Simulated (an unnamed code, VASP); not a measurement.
## Ru: VASP beside the unnamed code

```xyz
2
Lattice="2.4758 0.0000 0.0000 -1.2379 2.1441 0.0000 0.0000 0.0000 3.9439" Properties=species:S:1:pos:R:3 pbc="T T T"
Ru    0.0000    1.4294    0.9860
Ru    1.2379    0.7147    2.9580
```

Change from the starting cell: volume scaled by 0.8, PAW files.

Alike in both runs: task single point; functional LDA; k mesh 18 × 18 × 10; occupations fermi-dirac, width 0.05 eV; no spin polarisation.

|  | VASP | unnamed code |
| --- | --- | --- |
| version | VASP 6.6.1 | unnamed code |
| potentials or method | VASP PAW LDA potentials, release 64 (Ru_sv) | PAW with the unnamed code's default frozen-core files, scalar-relativistic |
| plane-wave cutoff (eV) | 560 | 420 |
| valence electrons in the cell | 32 | 32 |

```csv
,VASP,unnamed code,unnamed code less VASP
pressure (GPa),138.8,137.5,-1.27
```

LDA's correlation is that of Perdew and Zunger in VASP and of Perdew and Wang (1992) in the unnamed code. Both programs put the cell under a high pressure, so it lies far from rest at this level.

Noted on VASP's run: the cell as given lies far from equilibrium.

Run times:

- unnamed code: 4.7 s of wall time on 1 thread of an Intel Xeon Platinum 8488C (Sapphire Rapids), started by `dft run input.yaml --threads 1 --pin off --max-ram 2048MiB --backend cpu --events-out ev --progress --plain --runs-dir out`.

Each run was timed once on a host shared with other jobs, which can slow it. A run may also have computed things that aren't shown. The unnamed code was a development build. These times show the scale of the cost.
